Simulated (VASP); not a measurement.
# CrPb3 (Pm-3m) in VASP: single point with r2SCAN

Aim: the single point of CrPb3 with r2SCAN.

Program: VASP 6.6.1. These are calculated values, not measurements. Logs are shortened: lines on timing, memory, paths and dates and some standing lists are left out, and cuts for length are marked.

## (1) The cell of the first run

Symmetry: Pm-3m, No. 221, cubic system. The conventional cell has a = 4.603 Å, b = 4.603 Å, c = 4.603 Å, α = 90.00°, β = 90.00°, γ = 90.00°. Within 4.3 Å of Cr (site symmetry m-3m) lie 12 Pb at 3.26 Å. Within 4.3 Å of Pb (site symmetry 4/mmm) lie 4 Cr at 3.26 Å and 8 Pb at 3.26 Å.

## (2) Single point, r2SCAN

File POSCAR:

```
CrPb3
1.0
    4.6034570000      0.0000000000      0.0000000000
    0.0000000000      4.6034570000      0.0000000000
    0.0000000000      0.0000000000      4.6034570000
Cr Pb
1 3
Direct
    0.0000000000      0.0000000000      0.0000000000
    0.0000000000      0.5000000000      0.5000000000
    0.5000000000      0.0000000000      0.5000000000
    0.5000000000      0.5000000000      0.0000000000
```

File INCAR.step1:

```
ALGO = Normal
EDIFF = 1E-5
ENCUT = 550
GGA = PE
GGA_COMPAT = F
ISMEAR = 1
LASPH = T
LCHARG = F
LREAL = F
LWAVE = T
NBANDS = 35
NELM = 120
PREC = Accurate
SIGMA = 0.074
```

File INCAR.step2:

```
ALGO = Normal
EDIFF = 1E-6
ENCUT = 550
GGA_COMPAT = F
ISIF = 2
ISMEAR = 1
ISTART = 1
LASPH = T
LCHARG = T
LELF = T
LMIXTAU = T
LREAL = F
LVHAR = T
LWAVE = F
METAGGA = R2SCAN
NBANDS = 35
NELM = 120
PREC = Accurate
SIGMA = 0.074
```

File KPOINTS:

```
k-points
0
Gamma
  4 4 4
```

Potentials or basis: VASP PAW PBE potentials, release 64 (Cr_pv, Pb_d).

Run with:

```console
$ cat potpaw_PBE.64/Cr_pv/POTCAR potpaw_PBE.64/Pb_d/POTCAR > POTCAR
$ cp INCAR.step1 INCAR
$ mpirun -np 1 vasp_std > vasp.out
$ cp INCAR.step2 INCAR
$ mpirun -np 1 vasp_std > vasp.out
```

OUTCAR:

```text
EDIFF = 1E-6
   ENCUT = 550
   ISIF = 2
   ISMEAR = 1
   ISTART = 1
   LASPH = T
   LREAL = F
   METAGGA = R2SCAN
   NELM = 120
   PREC = Accurate

 ion  position               nearest neighbor table
   1  0.000  0.000  0.000-   2 3.26   3 3.26   4 3.26   2 3.26   3 3.26   2 3.26   4 3.26   2 3.26
                             3 3.26   4 3.26   3 3.26   4 3.26
   2  0.000  0.500  0.500-   1 3.26   3 3.26   4 3.26   1 3.26   4 3.26   1 3.26   3 3.26   1 3.26
                             3 3.26   4 3.26   4 3.26   3 3.26
   3  0.500  0.000  0.500-   1 3.26   2 3.26   4 3.26   1 3.26   4 3.26   2 3.26   4 3.26   4 3.26
                             1 3.26   2 3.26   1 3.26   2 3.26
   4  0.500  0.500  0.000-   1 3.26   2 3.26   3 3.26   2 3.26   3 3.26   1 3.26   3 3.26   3 3.26
                             1 3.26   2 3.26   2 3.26   1 3.26

  LATTYP: Found a simple cubic cell.
 ALAT       =     4.6034570000

  Lattice vectors:

 A1 = (   4.6034570000,   0.0000000000,   0.0000000000)
 A2 = (   0.0000000000,   4.6034570000,   0.0000000000)
 A3 = (   0.0000000000,   0.0000000000,   4.6034570000)

Analysis of symmetry for initial positions (statically):
=====================================================================
 Subroutine PRICEL returns:
 Original cell was already a primitive cell.

 Routine SETGRP: Setting up the symmetry group for a
 simple cubic supercell.

 Subroutine GETGRP returns: Found 48 space group operations
 (whereof 48 operations were pure point group operations)
 out of a pool of 48 trial point group operations.

The static configuration has the point symmetry O_h .

Analysis of symmetry for dynamics (positions and initial velocities):
=====================================================================
 Subroutine PRICEL returns:
 Original cell was already a primitive cell.

 Routine SETGRP: Setting up the symmetry group for a
 simple cubic supercell.

 Subroutine GETGRP returns: Found 48 space group operations
 (whereof 48 operations were pure point group operations)
 out of a pool of 48 trial point group operations.

The dynamic configuration has the point symmetry O_h .

 Subroutine INISYM returns: Found 48 space group operations
 (whereof 48 operations are pure point group operations),
 and found     1 'primitive' translations

----------------------------------------------------------------------------------------

                                     Primitive cell

  volume of cell :      97.5556

  direct lattice vectors                    reciprocal lattice vectors
     4.603457000  0.000000000  0.000000000     0.217228053  0.000000000  0.000000000
     0.000000000  4.603457000  0.000000000     0.000000000  0.217228053  0.000000000
     0.000000000  0.000000000  4.603457000     0.000000000  0.000000000  0.217228053

  length of vectors
     4.603457000  4.603457000  4.603457000     0.217228053  0.217228053  0.217228053

  position of ions in fractional coordinates (direct lattice)
     0.000000000  0.000000000  0.000000000
     0.000000000  0.500000000  0.500000000
     0.500000000  0.000000000  0.500000000
     0.500000000  0.500000000  0.000000000

  ion indices of the primitive-cell ions
   primitive index   ion index
                 1           1
                 2           2
                 3           3
                 4           4

----------------------------------------------------------------------------------------

 KPOINTS: k-points

Automatic generation of k-mesh.
 Grid dimensions read from file:
 generate k-points for:    4    4    4

 Generating k-lattice:

  Cartesian coordinates                     Fractional coordinates (reciprocal lattice)
     0.054307013  0.000000000  0.000000000     0.250000000  0.000000000  0.000000000
     0.000000000  0.054307013  0.000000000     0.000000000  0.250000000  0.000000000
     0.000000000  0.000000000  0.054307013     0.000000000  0.000000000  0.250000000

  Length of vectors
     0.054307013  0.054307013  0.054307013

  Shift w.r.t. Gamma in fractional coordinates (k-lattice)
     0.000000000  0.000000000  0.000000000

 Subroutine IBZKPT returns following result:
 ===========================================

 Found     10 irreducible k-points:

 Following reciprocal coordinates:
            Coordinates               Weight
  0.000000  0.000000  0.000000      1.000000
  0.250000  0.000000  0.000000      6.000000
  0.500000  0.000000  0.000000      3.000000
  0.250000  0.250000  0.000000     12.000000
  0.500000  0.250000  0.000000     12.000000
  0.500000  0.500000  0.000000      3.000000
  0.250000  0.250000  0.250000      8.000000
  0.500000  0.250000  0.250000     12.000000
  0.500000  0.500000  0.250000      6.000000
  0.500000  0.500000  0.500000      1.000000
   k-points           NKPTS =     10   k-points in BZ     NKDIM =     10   number of bands    NBANDS=     35
   number of dos      NEDOS =    301   number of ions     NIONS =      4
   total plane-waves  NPLWV =  46656
   dimension x,y,z NGX =    36 NGY =   36 NGZ =   36
   dimension x,y,z NGXF=    72 NGYF=   72 NGZF=   72
   ions per type =               1   3
   NGX,Y,Z   is equivalent  to a cutoff of  13.00, 13.00, 13.00 a.u.
   NGXF,Y,Z  is equivalent  to a cutoff of  26.00, 26.00, 26.00 a.u.
 SYSTEM =  unknown system
   PREC   = accura    normal or accurate (medium, high low for compatibility)
   ISTART =      1    job   : 0-new  1-cont  2-samecut
   ICHARG =      0    charge: 1-file 2-atom 10-const
   ISPIN  =      1    spin polarized calculation?
   LNONCOLLINEAR =      F non collinear calculations
   LSORBIT =      F    spin-orbit coupling
   LASPH  =      T    aspherical Exc in radial PAW
   ENCUT  =  550.0 eV  40.42 Ry    6.36 a.u.   8.80  8.80  8.80*2*pi/ulx,y,z
   NELM   =    120;   NELMIN=  2; NELMDL=  0     # of ELM steps
   EDIFF  = 0.1E-05   stopping-criterion for ELM
   LREAL  =      F    real-space projection
   EDIFFG = 0.1E-04   stopping-criterion for IOM
   NSW    =      0    number of steps for IOM
   IBRION =     -1    ionic relax: 0-MD 1-quasi-New 2-CG
   NFREE  =      0    steps in history (QN), initial steepest desc. (CG)
   ISIF   =      2    stress and relaxation
   ISYM   =      2    0-nonsym 1-usesym 2-fastsym
   POTIM  = 0.5000    time-step for ionic-motion
   TEBEG  =    0.0;   TEEND  =   0.0 temperature during run
   PSTRESS=    0.0 pullay stress
   NELECT =      54.0000    total number of electrons
   NUPDOWN=      -1.0000    fix difference up-down
   EMIN   =  10.00;   EMAX   =-10.00  energy-range for DOS
   EFERMI =   0.00;   METHOD = LEGACY
   ISMEAR =     1;   SIGMA  =   0.07  broadening in eV -4-tet -1-fermi 0-gaus
   EFERMI_NEDOS =   21; number of points for ismear=-14 and -15
   IALGO  =     38    algorithm
   IMIX   =      4    mixing-type and parameters
     AMIX     =   0.40;   BMIX     =  1.00
     AMIX_MAG =   1.60;   BMIX_MAG =  1.00
  volume/ion in A,a.u.               =      24.39       164.58
  Fermi-wavevector in a.u.,A,eV,Ry     =   1.344173  2.540120 24.583039  1.806802
  Thomas-Fermi vector in A             =   2.472188
   LORBIT       =      0    0 simple, 1 ext, 2 COOP (PROOUT), +10 PAW based schemes
   METAGGA = R2SCAN    functional components
   LHFCALC =     F    Hartree Fock is set to
   AEXX    =    0.0000 exact exchange contribution
   IVDW    =     0    specifies the selected vdW correction
   LEPSILON=     F    determine dielectric tensor
   LRPA    =     F    only Hartree local field effects (RPA)
 non-spin polarized calculation
 Methfessel and Paxton  Order N= 1 SIGMA  =   0.07
  energy-cutoff  :      550.00
  volume of cell :       97.56
 maximum number of plane-waves:      2897
 NGX is ok and might be reduce to    36

 number of electron      53.9999993 magnetization

 Free energy of the ion-electron system (eV)
  ---------------------------------------------------
  ext. energy  EPLUGINS =         0.00000000
  ---------------------------------------------------
  free energy    TOTEN  =      -179.48553835 eV

  energy without entropy =     -179.48931499  energy(sigma->0) =     -179.48679723

 E-fermi :   8.4348     XC(G=0): -11.7741

 val. band max:        8.3625945675   @ k =   0.5000   0.0000   0.0000
 cond. band min:       8.4610502017   @ k =   0.2500   0.2500   0.0000
 fundamental gap:      0.0984556342
 Fermi energy:         8.4348224690

 k-point     1 :       0.0000    0.0000    0.0000
  band No.  band energies     occupation
      1     -36.0316      2.00000
      2     -36.0313      2.00000
      3     -36.0313      2.00000
      4      -9.7311      2.00000
      5      -9.7230      2.00000
      6      -9.7230      2.00000
[... 27 lines left out ...]
     34      13.0316      0.00000
     35      13.0316      0.00000

 k-point     2 :       0.2500    0.0000    0.0000
  band No.  band energies     occupation
      1     -36.0316      2.00000
      2     -36.0316      2.00000
      3     -36.0313      2.00000
      4      -9.7078      2.00000
      5      -9.6549      2.00000
      6      -9.6210      2.00000
[... 27 lines left out ...]
     34      11.3495      0.00000
     35      13.0355      0.00000

 k-point     3 :       0.5000    0.0000    0.0000
  band No.  band energies     occupation
      1     -36.0318      2.00000
      2     -36.0316      2.00000
      3     -36.0313      2.00000
      4      -9.6916      2.00000
      5      -9.5431      2.00000
      6      -9.3873      2.00000
[... 27 lines left out ...]
     34      14.1144      0.00000
     35      14.1144      0.00000
[... 191 lines left out ...]
 k-point     9 :       0.5000    0.5000    0.2500
  band No.  band energies     occupation
      1     -36.0318      2.00000
      2     -36.0317      2.00000
      3     -36.0317      2.00000
      4      -9.5470      2.00000
      5      -9.5470      2.00000
      6      -9.5378      2.00000
[... 27 lines left out ...]
     34      13.7869      0.00000
     35      13.7869      0.00000

 k-point    10 :       0.5000    0.5000    0.5000
  band No.  band energies     occupation
      1     -36.0319      2.00000
      2     -36.0317      2.00000
      3     -36.0317      2.00000
      4      -9.5909      2.00000
      5      -9.5909      2.00000
      6      -9.5909      2.00000
[... 27 lines left out ...]
     34      16.2923      0.00000
     35      16.2923      0.00000

------------------------ aborting loop because EDIFF is reached ----------------------------------------

  FORCE on cell =-STRESS in cart. coord.  units (eV):
  Direction    XX          YY          ZZ          XY          YZ          ZX
  --------------------------------------------------------------------------------------
  -------------------------------------------------------------------------------------
  Total        1.0374726      1.0374726      1.0374726      0.0000000      0.0000000     -0.0000000
  in kB       17.0386412     17.0386412     17.0386412      0.0000000      0.0000000     -0.0000000
  external PRESSURE =      17.0386412 kB  Pullay stress =       0.0000000 kB

 VOLUME and BASIS-vectors are now :
 -----------------------------------------------------------------------------
  energy-cutoff  :      550.00
  volume of cell :       97.56
      direct lattice vectors                 reciprocal lattice vectors
     4.603457000  0.000000000  0.000000000     0.217228053  0.000000000  0.000000000
     0.000000000  4.603457000  0.000000000     0.000000000  0.217228053  0.000000000
     0.000000000  0.000000000  4.603457000     0.000000000  0.000000000  0.217228053

 POSITION                                       TOTAL-FORCE (eV/Angst)
 -----------------------------------------------------------------------------------
      0.00000      0.00000      0.00000         0.000000      0.000000      0.000000
      0.00000      2.30173      2.30173         0.000000      0.000000      0.000000
      2.30173      0.00000      2.30173         0.000000      0.000000      0.000000
      2.30173      2.30173      0.00000         0.000000      0.000000      0.000000
 -----------------------------------------------------------------------------------
    total drift:                                0.000000      0.000000      0.000000

  FREE ENERGIE OF THE ION-ELECTRON SYSTEM (eV)
  ---------------------------------------------------
  free  energy   TOTEN  =      -179.4855383458 eV

  energy  without entropy=     -179.4893149919  energy(sigma->0) =     -179.48679723
```

Run time: 3.8 min. Hardware: 1 thread of Intel Xeon 8481C, shared host; peak memory 0.23 GiB.

Results:

- Free energy: -179.4855 eV
- Pressure: 1.7 GPa
- Band gap on the k mesh: zero (bands 27 and 28 overlap by 0.31 eV)

Caveat: the PAW data sets were made with another functional, which shifts forces and pressure a little; spin-orbit coupling is left out, which moves the levels of the heavy elements; the run has no spin polarisation.

The gap in the log of VASP goes by the Fermi energy; the results here count the filled bands.